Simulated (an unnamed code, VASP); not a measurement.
**One calculation of InSb, two programs**

File POSCAR:

```
InSb
1.0
   -0.0364404643      3.2758676834      3.2758676834
    3.2758676834     -0.0364404643      3.2758676834
    3.2758676834      3.2758676834     -0.0364404643
In Sb
1 1
Direct
   -0.0009524052     -0.0009524052     -0.0009524052
    0.2509524052      0.2509524052      0.2509524052
```

The input INCAR.step1:

```
SYSTEM = InSb
ALGO = Normal
EDIFF = 1E-5
ENCUT = 550
GGA = PE
GGA_COMPAT = .False.
ISMEAR = -1
LASPH = .True.
LCHARG = .False.
LREAL = .False.
LWAVE = .True.
NBANDS = 21
NELM = 120
PREC = Accurate
SIGMA = 0.02
```

File INCAR.step2:

```
SYSTEM = InSb
ALGO = Normal
EDIFF = 1E-6
ENCUT = 550
GGA_COMPAT = .False.
ISIF = 2
ISMEAR = -1
ISTART = 1
LASPH = .True.
LCHARG = .False.
LMIXTAU = .True.
LREAL = .False.
LWAVE = .False.
METAGGA = R2SCAN
NBANDS = 21
NELM = 120
PREC = Accurate
SIGMA = 0.02
```

Contents of KPOINTS:

```
k-points
0
Gamma
  6 6 6
  0 0 0
```

Input for the unnamed code:

```yaml
crystal:
  lattice:
    - [-0.0364404643, 3.2758676834, 3.2758676834]
    - [3.2758676834, -0.0364404643, 3.2758676834]
    - [3.2758676834, 3.2758676834, -0.0364404643]
  atoms:
    - { symbol: In, position: [-0.0009524052, -0.0009524052, -0.0009524052] }
    - { symbol: Sb, position: [0.2509524052, 0.2509524052, 0.2509524052] }
kpoints:
  mp_grid: { grid: [6, 6, 6] }
  band_path:
    path:
      - [0.0, 0.0, 0.0]
      - [-0.5, -0.5, 0.0]
      - [-0.375, -0.375, 0.25]
      - [-0.375, 0.0, 0.375]
      - [0.0, 0.0, 0.5]
      - [-0.5, -0.25, 0.25]
      - [-0.015625, 0.0, 0.015625]
    npoints: 1
hamiltonian:
  xc: r2scan
scf:
  occupations: { method: fermi_dirac, width: 0.02 }
  n_extra_bands: 4
output:
  forces: true
  stress: true
  eigenvalues: true
```

Change from the starting cell: epitaxial_111 strain +1.0%.

Alike in both runs: task single point; functional r2SCAN; k mesh 6 × 6 × 6; occupations fermi-dirac, width 0.02 eV; no spin polarisation.

|  | VASP | unnamed code |
| --- | --- | --- |
| version | VASP 6.6.1 | unnamed code |
| potentials or method | VASP PAW PBE potentials, release 64 (In_d, Sb_d_GW) | plane waves, PAW |
| plane-wave cutoff (eV) | 550 | 500 |
| valence electrons in the cell | 28 | 28 |

```tsv
	VASP	unnamed code	unnamed code less VASP
pressure (GPa)	-0.6	-0.5	+0.05
traceless stress, the component that is largest in VASP (GPa)	0.28	0.28	-0.001
rms of the force components (eV/Å)	0.003	0.003	-0.0001
```

VASP's potentials were made for PBE, not for r2SCAN. Atom by atom the forces differ by 0.000 eV/Å (rms over components).

Neither program's run includes spin-orbit coupling.

How long it took:

- unnamed code: 4.8 s of wall time on 2 threads of an AMD EPYC 7R13 (Zen 3), started by `dft run input.yaml --threads 2 --pin off --max-ram 29491MiB --backend cpu --events-out ev --progress --plain --runs-dir out`.

Each time is that of a single run on a host shared with other jobs, which can slow it. A run may also have computed things that aren't shown. The unnamed code was a development build.
